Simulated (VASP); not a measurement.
# MoS2 (P-3m1) in VASP: further runs, part 2 of 2

VASP 6.6.1. Earlier steps stand in the parts before.

### Step 4. Single point, PBE+D3(BJ)

This run uses another cell than the first one, of 18.75 Å³/atom.

INCAR

```
PREC = Accurate ; ENCUT = 520
EDIFF = 1E-6 ; ISMEAR = 0
SIGMA = 0.05 ; LREAL = F
LASPH = T ; NELM = 100
ALGO = Normal ; ISIF = 2
LWAVE = F ; LCHARG = F
GGA = PE ; IVDW = 12
NBANDS = 35
```

KPOINTS

```
regular mesh
0
Gamma
  12 12 4
```

POSCAR

```
MoS2
1.0
    3.3068000000      0.0000000000      0.0000000000
   -1.6534000000      2.8637728052      0.0000000000
    0.0000000000      0.0000000000     11.8781000000
Mo S
2 4
Direct
    0.6666666667      0.3333333333      0.2501439769
    0.3333333333      0.6666666667      0.7498560231
    0.3333333333      0.6666666667      0.3795985159
    0.6666666667      0.3333333333      0.8793132861
    0.3333333333      0.6666666667      0.1206867139
    0.6666666667      0.3333333333      0.6204014841
```

Potentials or basis: VASP PAW PBE potentials, release 64 (Mo_sv, S).

Launch:

```
$ cat potpaw_PBE.64/Mo_sv/POTCAR potpaw_PBE.64/S/POTCAR > POTCAR
$ mpirun -np 1 vasp_std > vasp.out
```

OUTCAR:

```text
PREC = Accurate
   ENCUT = 520
   EDIFF = 1E-6
   ISMEAR = 0
   LREAL = F
   LASPH = T
   NELM = 100
   ISIF = 2
   GGA = PE
   IVDW = 12
 IVDW          = 12

 ion  position               nearest neighbor table
   1  0.667  0.333  0.250-   3 2.45   3 2.45   3 2.45   5 2.45   5 2.45   5 2.45
   2  0.333  0.667  0.750-   6 2.45   6 2.45   6 2.45   4 2.45   4 2.45   4 2.45
   3  0.333  0.667  0.380-   1 2.45   1 2.45   1 2.45
   4  0.667  0.333  0.879-   2 2.45   2 2.45   2 2.45
   5  0.333  0.667  0.121-   1 2.45   1 2.45   1 2.45
   6  0.667  0.333  0.620-   2 2.45   2 2.45   2 2.45

  LATTYP: Found a hexagonal cell.
 ALAT       =     3.3068000000
 C/A-ratio  =     3.5920224991

  Lattice vectors:

 A1 = (   3.3068000000,   0.0000000000,   0.0000000000)
 A2 = (  -1.6534000000,   2.8637728052,   0.0000000000)
 A3 = (   0.0000000000,   0.0000000000,  11.8781000000)

Analysis of symmetry for initial positions (statically):
=====================================================================
 Subroutine PRICEL returns:
 Original cell was already a primitive cell.

 Routine SETGRP: Setting up the symmetry group for a
 hexagonal supercell.

 Subroutine GETGRP returns: Found 12 space group operations
 (whereof 12 operations were pure point group operations)
 out of a pool of 24 trial point group operations.

The static configuration has the point symmetry D_3d.

Analysis of symmetry for dynamics (positions and initial velocities):
=====================================================================
 Subroutine PRICEL returns:
 Original cell was already a primitive cell.

 Routine SETGRP: Setting up the symmetry group for a
 hexagonal supercell.

 Subroutine GETGRP returns: Found 12 space group operations
 (whereof 12 operations were pure point group operations)
 out of a pool of 24 trial point group operations.

The dynamic configuration has the point symmetry D_3d.

 Subroutine INISYM returns: Found 12 space group operations
 (whereof 12 operations are pure point group operations),
 and found     1 'primitive' translations

[... 129 lines left out ...]
   AEXX    =    0.0000 exact exchange contribution
   IVDW    =    12    specifies the selected vdW correction
   LEPSILON=     F    determine dielectric tensor
   LRPA    =     F    only Hartree local field effects (RPA)
 non-spin polarized calculation
 Gauss-broadening in eV      SIGMA  =   0.05
  energy-cutoff  :      520.00
  volume of cell :      112.48
 maximum number of plane-waves:      3048
 NGX is ok and might be reduce to    28

 number of electron      52.0000001 magnetization

 Free energy of the ion-electron system (eV)
  ---------------------------------------------------
  ext. energy  EPLUGINS =         0.00000000
  ---------------------------------------------------
  free energy    TOTEN  =       -43.31730019 eV

  energy without entropy =      -43.31730018  energy(sigma->0) =      -43.31730018

 E-fermi :   7.3486     XC(G=0): -10.6244

 val. band max:        7.1960839469   @ k =   0.0000   0.0000   0.0000
 cond. band min:       7.5213887074   @ k =   0.3333   0.3333   0.2500
 fundamental gap:      0.3253047605
 Fermi energy:         7.3485734901

 k-point     1 :       0.0000    0.0000    0.0000
  band No.  band energies     occupation
      1     -54.6976      2.00000
      2     -54.6976      2.00000
      3     -28.7583      2.00000
      4     -28.7582      2.00000
      5     -28.6810      2.00000
      6     -28.6810      2.00000
[... 901 lines left out ...]
     34       9.3581      0.00000
     35      13.2868      0.00000

 [... further k-points ...]

------------------------ aborting loop because EDIFF is reached ----------------------------------------

 Edisp (eV)   -2.41805

 E8    (eV) :    -0.9753

  FORCE on cell =-STRESS in cart. coord.  units (eV):
  Direction    XX          YY          ZZ          XY          YZ          ZX
  --------------------------------------------------------------------------------------
  -------------------------------------------------------------------------------------
  Total      -9.09029    -9.09029    -2.20267     0.00000    -0.00000     0.00000
  in kB    -129.47767  -129.47767   -31.37369     0.00000    -0.00000     0.00000
  external pressure =      -96.78 kB  Pullay stress =        0.00 kB

 VOLUME and BASIS-vectors are now :
 -----------------------------------------------------------------------------
  energy-cutoff  :      520.00
  volume of cell :      112.48
      direct lattice vectors                 reciprocal lattice vectors
     3.306800000  0.000000000  0.000000000     0.302407161  0.174594856  0.000000000
    -1.653400000  2.863772805  0.000000000     0.000000000  0.349189712  0.000000000
     0.000000000  0.000000000 11.878100000     0.000000000  0.000000000  0.084188549

 POSITION                                       TOTAL-FORCE (eV/Angst)
 -----------------------------------------------------------------------------------
      1.65340      0.95459      2.97124         0.000000      0.000000     -0.001472
     -0.00000      1.90918      8.90686        -0.000000      0.000000      0.001472
     -0.00000      1.90918      4.50891         0.000000     -0.000000     -0.409906
      1.65340      0.95459     10.44457         0.000000     -0.000000     -0.406774
     -0.00000      1.90918      1.43353        -0.000000      0.000000      0.406774
      1.65340      0.95459      7.36919        -0.000000      0.000000      0.409906
 -----------------------------------------------------------------------------------
    total drift:                                0.000000     -0.000000      0.000000

  FREE ENERGIE OF THE ION-ELECTRON SYSTEM (eV)
  ---------------------------------------------------
  free  energy   TOTEN  =       -45.7353455724 eV

  energy  without entropy=      -45.7353455628  energy(sigma->0) =      -45.73534557
```

It took 5 min on 1 thread of Intel Xeon 8481C, shared host; peak memory 0.4 GiB.

What came out:

| Item | Value |
| --- | --- |
| Free energy | -45.7353 eV |
| Pressure | -9.7 GPa |
| Largest force | 0.410 eV/Å |
| Band gap on the k mesh | 0.33 eV (least direct gap 1.26 eV) |
| Dispersion energy per atom | -0.403 eV |

Forces on the atoms (eV/Å):
```
Mo   0.000  0.000 -0.001
Mo   0.000  0.000  0.001
S    0.000  0.000 -0.410
S    0.000  0.000 -0.407
S    0.000  0.000  0.407
S    0.000  0.000  0.410
```

Stress tensor (GPa, compression positive):
```
-12.95   0.00   0.00
  0.00 -12.95   0.00
  0.00   0.00  -3.14
```

Levels at points of the mesh, in eV from the valence-band top:
| k point | band 24 | band 25 | band 26 | band 27 | band 28 | band 29 |
| --- | --- | --- | --- | --- | --- | --- |
| (0.00, 0.00, 0.00) | -0.94 | -0.84 | 0.00 | 1.52 | 1.52 | 1.56 |
| (0.50, 0.00, 0.00) | -2.05 | -1.62 | -1.34 | 0.90 | 0.97 | 1.33 |
| (0.00, 0.00, 0.50) | -2.32 | -0.16 | -0.16 | 1.53 | 1.53 | 1.53 |
| (0.50, 0.00, 0.50) | -2.19 | -1.45 | -1.45 | 0.93 | 0.93 | 1.42 |

Caveat: the stress differs along the axes, from -13 to -3 GPa. A k mesh can miss the band edges.

### Step 5. Overview

```tsv
cell	gap on the mesh (eV)	pressure (GPa)	largest force (eV/Å)
a = 3.212, b = 3.212, c = 12.531 Å, angles 90.0, 90.0, 120.0°, 6 atoms	0.91	-10.1	1.26
a = 3.244, b = 3.244, c = 12.313 Å, angles 90.0, 90.0, 120.0°, 6 atoms	0.83	-10.1	0.99
a = 3.307, b = 3.307, c = 11.878 Å, angles 90.0, 90.0, 120.0°, 6 atoms	0.33	-9.7	0.41
```

Alike in all rows: task single point; level PBE+D3(BJ); potentials or basis VASP PAW PBE potentials, release 64 (Mo_sv, S); no spin polarisation; k mesh 12 × 12 × 4; cutoff (eV) 520; smearing gaussian 0.05 eV.

Caveats: the cell stands under tension (at least some runs); forces of over 1 eV/Å act on the atoms, so gaps and moduli don't describe the material at rest (at least some runs); the stress differs along the axes, from -13 to -3 GPa (at least some runs).

Total energies depend on the potentials used, so only differences within one code and one set of settings carry meaning.
